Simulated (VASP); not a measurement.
# BaTiO3 (Pm-3m) in VASP: single point with PBE

Aim: the single point of BaTiO3 with PBE.

Program: VASP 6.6.1. These are calculated values, not measurements. Logs are shortened: lines on timing, memory, paths and dates and some standing lists are left out, and cuts for length are marked.

## 1. The cell of the first run

Symmetry: Pm-3m, No. 221, cubic system. The conventional cell has a = 4.019 Å, b = 4.019 Å, c = 4.019 Å, α = 90.00°, β = 90.00°, γ = 90.00°. Within 3.7 Å of Ba (site symmetry m-3m) lie 12 O at 2.84 Å and 8 Ti at 3.48 Å. O (site symmetry 4/mmm) has 2 Ti at 2.01 Å within 2.7 Å. Ti (site symmetry m-3m) has 6 O at 2.01 Å within 2.7 Å.

## 2. Single point, PBE

Input file INCAR:

```
ALGO = Normal ; EDIFF = 1E-6
ENCUT = 1340 ; GGA = PE
GGA_COMPAT = F ; ISIF = 2
ISMEAR = 0 ; LASPH = T
LCHARG = F ; LREAL = F
LWAVE = F ; NBANDS = 28
NELM = 120 ; PREC = Accurate
SIGMA = 0.1
```

Input file KPOINTS:

```
k-points
0
Gamma
  4 4 4
```

Input file POSCAR:

```
BaTiO3
1.0
    4.0194531619      0.0000000000      0.0000000000
    0.0000000000      4.0194531619      0.0000000000
    0.0000000000      0.0000000000      4.0194531619
Ba O Ti
1 3 1
Direct
    0.0000000000      0.0000000000      0.0000000000
    0.5000000000      0.5000000000      0.0000000000
    0.0000000000      0.5000000000      0.5000000000
    0.5000000000      0.0000000000      0.5000000000
    0.5000000000      0.5000000000      0.5000000000
```

Potentials or basis: VASP PAW PBE potentials, release 64 (Ba_sv, O_h, Ti_sv).

Launch:

```sh
cat potpaw_PBE.64/Ba_sv/POTCAR potpaw_PBE.64/O_h/POTCAR potpaw_PBE.64/Ti_sv/POTCAR > POTCAR
mpirun -np 1 vasp_std > vasp.out
```

OUTCAR:

```text
EDIFF = 1E-6
   ENCUT = 1340
   GGA = PE
   ISIF = 2
   ISMEAR = 0
   LASPH = T
   LREAL = F
   NELM = 120
   PREC = Accurate

 ion  position               nearest neighbor table
   1  0.000  0.000  0.000-   2 2.84   3 2.84   4 2.84   3 2.84   4 2.84   2 2.84   3 2.84   3 2.84
                             2 2.84   4 2.84   4 2.84   2 2.84   5 3.48   5 3.48   5 3.48   5 3.48
   2  0.500  0.500  0.000-   5 2.01   5 2.01   1 2.84   1 2.84   1 2.84   1 2.84
   3  0.000  0.500  0.500-   5 2.01   5 2.01   1 2.84   1 2.84   1 2.84   1 2.84
   4  0.500  0.000  0.500-   5 2.01   5 2.01   1 2.84   1 2.84   1 2.84   1 2.84
   5  0.500  0.500  0.500-   2 2.01   3 2.01   4 2.01   2 2.01   4 2.01   3 2.01   1 3.48   1 3.48
                             1 3.48   1 3.48   1 3.48   1 3.48   1 3.48   1 3.48

  LATTYP: Found a simple cubic cell.
 ALAT       =     4.0194531619

  Lattice vectors:

 A1 = (   4.0194531619,   0.0000000000,   0.0000000000)
 A2 = (   0.0000000000,   4.0194531619,   0.0000000000)
 A3 = (   0.0000000000,   0.0000000000,   4.0194531619)

Analysis of symmetry for initial positions (statically):
=====================================================================
 Subroutine PRICEL returns:
 Original cell was already a primitive cell.

 Routine SETGRP: Setting up the symmetry group for a
 simple cubic supercell.

 Subroutine GETGRP returns: Found 48 space group operations
 (whereof 48 operations were pure point group operations)
 out of a pool of 48 trial point group operations.

The static configuration has the point symmetry O_h .

Analysis of symmetry for dynamics (positions and initial velocities):
=====================================================================
 Subroutine PRICEL returns:
 Original cell was already a primitive cell.

 Routine SETGRP: Setting up the symmetry group for a
 simple cubic supercell.

 Subroutine GETGRP returns: Found 48 space group operations
 (whereof 48 operations were pure point group operations)
 out of a pool of 48 trial point group operations.

The dynamic configuration has the point symmetry O_h .

 Subroutine INISYM returns: Found 48 space group operations
 (whereof 48 operations are pure point group operations),
 and found     1 'primitive' translations

----------------------------------------------------------------------------------------

                                     Primitive cell

  volume of cell :      64.9383

  direct lattice vectors                    reciprocal lattice vectors
     4.019453162  0.000000000  0.000000000     0.248790062  0.000000000  0.000000000
     0.000000000  4.019453162  0.000000000     0.000000000  0.248790062  0.000000000
     0.000000000  0.000000000  4.019453162     0.000000000  0.000000000  0.248790062

  length of vectors
     4.019453162  4.019453162  4.019453162     0.248790062  0.248790062  0.248790062

  position of ions in fractional coordinates (direct lattice)
     0.000000000  0.000000000  0.000000000
     0.500000000  0.500000000  0.000000000
     0.000000000  0.500000000  0.500000000
     0.500000000  0.000000000  0.500000000
     0.500000000  0.500000000  0.500000000

  ion indices of the primitive-cell ions
   primitive index   ion index
                 1           1
                 2           2
                 3           3
                 4           4
                 5           5

----------------------------------------------------------------------------------------

 KPOINTS: k-points

Automatic generation of k-mesh.
 Grid dimensions read from file:
 generate k-points for:    4    4    4

 Generating k-lattice:

  Cartesian coordinates                     Fractional coordinates (reciprocal lattice)
     0.062197515  0.000000000  0.000000000     0.250000000  0.000000000  0.000000000
     0.000000000  0.062197515  0.000000000     0.000000000  0.250000000  0.000000000
     0.000000000  0.000000000  0.062197515     0.000000000  0.000000000  0.250000000

  Length of vectors
     0.062197515  0.062197515  0.062197515

  Shift w.r.t. Gamma in fractional coordinates (k-lattice)
     0.000000000  0.000000000  0.000000000

 Subroutine IBZKPT returns following result:
 ===========================================

 Found     10 irreducible k-points:

 Following reciprocal coordinates:
            Coordinates               Weight
  0.000000  0.000000  0.000000      1.000000
  0.250000  0.000000  0.000000      6.000000
  0.500000  0.000000  0.000000      3.000000
  0.250000  0.250000  0.000000     12.000000
  0.500000  0.250000  0.000000     12.000000
  0.500000  0.500000  0.000000      3.000000
  0.250000  0.250000  0.250000      8.000000
  0.500000  0.250000  0.250000     12.000000
  0.500000  0.500000  0.250000      6.000000
  0.500000  0.500000  0.500000      1.000000
   k-points           NKPTS =     10   k-points in BZ     NKDIM =     10   number of bands    NBANDS=     28
   number of dos      NEDOS =    301   number of ions     NIONS =      5
   total plane-waves  NPLWV = 110592
   dimension x,y,z NGX =    48 NGY =   48 NGZ =   48
   dimension x,y,z NGXF=    96 NGYF=   96 NGZF=   96
   ions per type =               1   3   1
   NGX,Y,Z   is equivalent  to a cutoff of  19.85, 19.85, 19.85 a.u.
   NGXF,Y,Z  is equivalent  to a cutoff of  39.71, 39.71, 39.71 a.u.
 SYSTEM =  unknown system
   PREC   = accura    normal or accurate (medium, high low for compatibility)
   ISTART =      0    job   : 0-new  1-cont  2-samecut
   ICHARG =      2    charge: 1-file 2-atom 10-const
   ISPIN  =      1    spin polarized calculation?
   LNONCOLLINEAR =      F non collinear calculations
   LSORBIT =      F    spin-orbit coupling
   LASPH  =      T    aspherical Exc in radial PAW
   ENCUT  = 1340.0 eV  98.49 Ry    9.92 a.u.  12.00 12.00 12.00*2*pi/ulx,y,z
   NELM   =    120;   NELMIN=  2; NELMDL= -5     # of ELM steps
   EDIFF  = 0.1E-05   stopping-criterion for ELM
   LREAL  =      F    real-space projection
   EDIFFG = 0.1E-04   stopping-criterion for IOM
   NSW    =      0    number of steps for IOM
   IBRION =     -1    ionic relax: 0-MD 1-quasi-New 2-CG
   NFREE  =      0    steps in history (QN), initial steepest desc. (CG)
   ISIF   =      2    stress and relaxation
   ISYM   =      2    0-nonsym 1-usesym 2-fastsym
   POTIM  = 0.5000    time-step for ionic-motion
   TEBEG  =    0.0;   TEEND  =   0.0 temperature during run
   PSTRESS=    0.0 pullay stress
   NELECT =      40.0000    total number of electrons
   NUPDOWN=      -1.0000    fix difference up-down
   EMIN   =  10.00;   EMAX   =-10.00  energy-range for DOS
   EFERMI =   0.00;   METHOD = LEGACY
   ISMEAR =     0;   SIGMA  =   0.10  broadening in eV -4-tet -1-fermi 0-gaus
   EFERMI_NEDOS =   21; number of points for ismear=-14 and -15
   IALGO  =     38    algorithm
   IMIX   =      4    mixing-type and parameters
     AMIX     =   0.40;   BMIX     =  1.00
     AMIX_MAG =   1.60;   BMIX_MAG =  1.00
  volume/ion in A,a.u.               =      12.99        87.65
  Fermi-wavevector in a.u.,A,eV,Ry     =   1.392925  2.632247 26.398584  1.940241
  Thomas-Fermi vector in A             =   2.516621
   LORBIT       =      0    0 simple, 1 ext, 2 COOP (PROOUT), +10 PAW based schemes
   GGA     = PE    functional components
   LHFCALC =     F    Hartree Fock is set to
   AEXX    =    0.0000 exact exchange contribution
   IVDW    =     0    specifies the selected vdW correction
   LEPSILON=     F    determine dielectric tensor
   LRPA    =     F    only Hartree local field effects (RPA)
 non-spin polarized calculation
 Gauss-broadening in eV      SIGMA  =   0.10
  energy-cutoff  :     1340.00
  volume of cell :       64.94
 maximum number of plane-waves:      7264
 NGX is ok and might be reduce to    48
   NGX = 23   NGY = 23   NGZ = 23

 number of electron      39.9999999 magnetization

 Free energy of the ion-electron system (eV)
  ---------------------------------------------------
  ext. energy  EPLUGINS =         0.00000000
  ---------------------------------------------------
  free energy    TOTEN  =       -39.99175800 eV

  energy without entropy =      -39.99175800  energy(sigma->0) =      -39.99175800

 E-fermi :   4.5452     XC(G=0): -11.1970

 val. band max:        4.0920045550   @ k =   0.5000   0.5000   0.5000
 cond. band min:       5.7971457613   @ k =   0.0000   0.0000   0.0000
 fundamental gap:      1.7051412062
 Fermi energy:         4.5451933509

 k-point     1 :       0.0000    0.0000    0.0000
  band No.  band energies     occupation
      1     -52.6223      2.00000
      2     -28.8249      2.00000
      3     -28.8249      2.00000
      4     -28.8249      2.00000
      5     -20.7491      2.00000
      6     -12.7682      2.00000
[... 20 lines left out ...]
     27       9.1301      0.00000
     28      11.3428      0.00000

 k-point     2 :       0.2500    0.0000    0.0000
  band No.  band energies     occupation
      1     -52.6218      2.00000
      2     -28.8493      2.00000
      3     -28.8240      2.00000
      4     -28.8240      2.00000
      5     -20.6941      2.00000
      6     -12.8305      2.00000
[... 20 lines left out ...]
     27      10.2310      0.00000
     28      12.4014      0.00000

 k-point     3 :       0.5000    0.0000    0.0000
  band No.  band energies     occupation
      1     -52.6214      2.00000
      2     -28.8734      2.00000
      3     -28.8230      2.00000
      4     -28.8230      2.00000
      5     -20.6377      2.00000
      6     -12.9734      2.00000
[... 20 lines left out ...]
     27      11.6226      0.00000
     28      12.2384      0.00000

 k-point     4 :       0.2500    0.2500    0.0000
  band No.  band energies     occupation
      1     -52.6214      2.00000
      2     -28.8484      2.00000
      3     -28.8477      2.00000
      4     -28.8230      2.00000
      5     -20.6485      2.00000
      6     -12.7254      2.00000
[... 20 lines left out ...]
     27      11.3051      0.00000
     28      12.5780      0.00000

 k-point     5 :       0.5000    0.2500    0.0000
  band No.  band energies     occupation
      1     -52.6209      2.00000
      2     -28.8719      2.00000
      3     -28.8468      2.00000
      4     -28.8221      2.00000
      5     -20.6018      2.00000
      6     -12.7202      2.00000
[... 20 lines left out ...]
     27      12.6004      0.00000
     28      12.7503      0.00000

 k-point     6 :       0.5000    0.5000    0.0000
  band No.  band energies     occupation
      1     -52.6205      2.00000
      2     -28.8703      2.00000
      3     -28.8703      2.00000
      4     -28.8212      2.00000
      5     -20.5651      2.00000
      6     -12.4036      2.00000
[... 20 lines left out ...]
     27      12.2399      0.00000
     28      13.8676      0.00000

 k-point     7 :       0.2500    0.2500    0.2500
  band No.  band energies     occupation
      1     -52.6209      2.00000
      2     -28.8474      2.00000
      3     -28.8466      2.00000
      4     -28.8466      2.00000
      5     -20.6087      2.00000
      6     -12.5561      2.00000
[... 20 lines left out ...]
     27      11.4954      0.00000
     28      12.1525      0.00000

 k-point     8 :       0.5000    0.2500    0.2500
  band No.  band energies     occupation
      1     -52.6205      2.00000
      2     -28.8706      2.00000
      3     -28.8459      2.00000
      4     -28.8456      2.00000
      5     -20.5682      2.00000
      6     -12.4661      2.00000
[... 20 lines left out ...]
     27      12.3424      0.00000
     28      12.4024      0.00000

 k-point     9 :       0.5000    0.5000    0.2500
  band No.  band energies     occupation
      1     -52.6200      2.00000
      2     -28.8692      2.00000
      3     -28.8692      2.00000
      4     -28.8448      2.00000
      5     -20.5340      2.00000
      6     -12.1469      2.00000
[... 20 lines left out ...]
     27      12.0732      0.00000
     28      12.0732      0.00000

 k-point    10 :       0.5000    0.5000    0.5000
  band No.  band energies     occupation
      1     -52.6196      2.00000
      2     -28.8681      2.00000
      3     -28.8681      2.00000
      4     -28.8681      2.00000
      5     -20.5024      2.00000
      6     -11.8706      2.00000
[... 20 lines left out ...]
     27      11.6133      0.00000
     28      11.6133      0.00000

------------------------ aborting loop because EDIFF is reached ----------------------------------------

  FORCE on cell =-STRESS in cart. coord.  units (eV):
  Direction    XX          YY          ZZ          XY          YZ          ZX
  --------------------------------------------------------------------------------------
  -------------------------------------------------------------------------------------
  Total        0.6319235      0.6319235      0.6319235      0.0000000     -0.0000000      0.0000000
  in kB       15.5910080     15.5910080     15.5910080      0.0000000     -0.0000000      0.0000000
  external PRESSURE =      15.5910080 kB  Pullay stress =       0.0000000 kB

 VOLUME and BASIS-vectors are now :
 -----------------------------------------------------------------------------
  energy-cutoff  :     1340.00
  volume of cell :       64.94
      direct lattice vectors                 reciprocal lattice vectors
     4.019453162  0.000000000  0.000000000     0.248790062  0.000000000  0.000000000
     0.000000000  4.019453162  0.000000000     0.000000000  0.248790062  0.000000000
     0.000000000  0.000000000  4.019453162     0.000000000  0.000000000  0.248790062

 POSITION                                       TOTAL-FORCE (eV/Angst)
 -----------------------------------------------------------------------------------
      0.00000      0.00000      0.00000         0.000000      0.000000      0.000000
      2.00973      2.00973      0.00000         0.000000      0.000000      0.000000
      0.00000      2.00973      2.00973         0.000000      0.000000      0.000000
      2.00973      0.00000      2.00973         0.000000      0.000000      0.000000
      2.00973      2.00973      2.00973         0.000000      0.000000      0.000000
 -----------------------------------------------------------------------------------
    total drift:                                0.000000     -0.000000     -0.000000

  FREE ENERGIE OF THE ION-ELECTRON SYSTEM (eV)
  ---------------------------------------------------
  free  energy   TOTEN  =       -39.9917580027 eV

  energy  without entropy=      -39.9917580027  energy(sigma->0) =      -39.99175800
```

Wall time 75 s (1 thread of Intel Xeon Platinum 8375C at 2.90GHz (Ice Lake), shared host); peak memory 0.37 GiB.

Results:

```
Free energy            : -39.9918 eV
Pressure               : 1.6 GPa
Band gap on the k mesh : 1.71 eV (least direct gap 1.86 eV)
```

Caveat: spin-orbit coupling is left out, which moves the levels of the heavy elements. A k mesh can miss the band edges.
